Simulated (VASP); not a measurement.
RbMgH2:

```
CELL_PARAMETERS angstrom
3.61786 0.00000 0.00000
-1.80893 3.13316 0.00000
0.00000 0.00000 5.64438
ATOMIC_POSITIONS crystal
Rb 0.00000 0.00000 0.00000
Mg 0.00000 0.00000 0.50000
H 0.33333 0.66667 0.00000
H 0.66667 0.33333 0.00000
```

The cell was generated, and may not be a known phase.

```yaml
Program: VASP 6.6.1
Task: relaxation of cell and atoms
Functional: PBE
Potentials_or_basis: VASP PAW PBE potentials, release 64 (Rb_sv, Mg_sv, H)
Cutoff: 840 eV
k_mesh: 6 × 6 × 4
Occupations: gaussian, width 0.1 eV
Spin: no spin polarisation
```

At the start: pressure 16.3 GPa; volume 16.00 Å³/atom.

Question: Where does the relaxation end?

Answer: Over 8 steps the energy falls by 610.1 meV/atom and the volume is 35.14 Å³/atom (+119.7 %); space group P6/mmm (No. 191, to 0.1 Å) before and after.

The path:
| step | energy change (eV) | largest force (eV/Å) | pressure (GPa) | volume (Å³) |
| --- | --- | --- | --- | --- |
| 1 | 0.0000 | 0.0000 | 16.30 | 63.98 |
| 2 | -1.2113 | 0.0000 | 7.67 | 80.25 |
| 3 | -2.1013 | 0.0000 | 3.08 | 107.08 |
| 4 | -1.6993 | 0.0000 | -4.65 | 177.29 |
| 5 | -2.2986 | 0.0000 | 1.19 | 123.33 |
| 6 | -2.3320 | 0.0000 | 0.24 | 133.14 |
| 7 | -2.4005 | 0.0000 | 0.11 | 136.10 |
| 8 | -2.4403 | 0.0000 | -0.15 | 140.55 |

Final structure:
```xyz
4
Lattice="4.6268 0.0000 0.0000 -2.3134 4.0069 0.0000 0.0000 0.0000 7.5813" Properties=species:S:1:pos:R:3 pbc="T T T"
Rb    4.6268    0.0000    0.0000
Mg    4.6268    0.0000    3.7907
H     0.0000    2.6713    0.0000
H     2.3134    1.3356    0.0000
```

Caveat: the volume moved by over 15 % at a fixed basis, so the end points are rough; an odd number of electrons without spin polarisation forces a metal; a magnetic or distorted state may lie lower.

Cost: the PBE cell relaxation behind this (4 atoms in its input) took 7.8 min of wall time on one MPI rank of AMD EPYC 7R43 (Zen 3). Command: `mpirun -np 1 vasp_std > vasp.out`. The host was shared with other jobs, which can slow a run.
